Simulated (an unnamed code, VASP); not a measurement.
**CCl2 in VASP and in the unnamed code**

```
C Cl
1.0
     3.31699    0.00000    0.00000
    -1.65850    2.87260    0.00000
     0.00000    0.00000    6.60720
C Cl
1 2
Cartesian
  0.0000 0.0000 3.3036
  1.6585 0.9575 1.9843
  0.0000 1.9151 4.6229
```

Alike in both runs: functional PBE; k mesh 9 × 9 × 4; occupations gaussian, width 0.02 eV; no spin polarisation.

The unnamed code relaxed the structure, and its values are those at the end. VASP's run is a single point on that final structure, the one shown.

|  | VASP | unnamed code |
| --- | --- | --- |
| version | VASP 6.6.1 | unnamed code |
| potentials or method | VASP PAW PBE potentials, release 64 (C, Cl), cutoff 520 eV | scalar-relativistic, plane waves, PAW |
| valence electrons in the cell | 18 | 18 |

|  | VASP | unnamed code | unnamed code less VASP |
| --- | --- | --- | --- |
| gap on the k mesh at the Fermi level (eV) | 1.64 | 1.63 | -0.006 |
| least direct gap on the mesh (eV) | 2.06 | 2.05 | -0.005 |
| pressure (GPa) | -0.1 | 0.0 | +0.13 |
| rms of the force components (eV/Å) | 0.003 | 0.000 | -0.0031 |
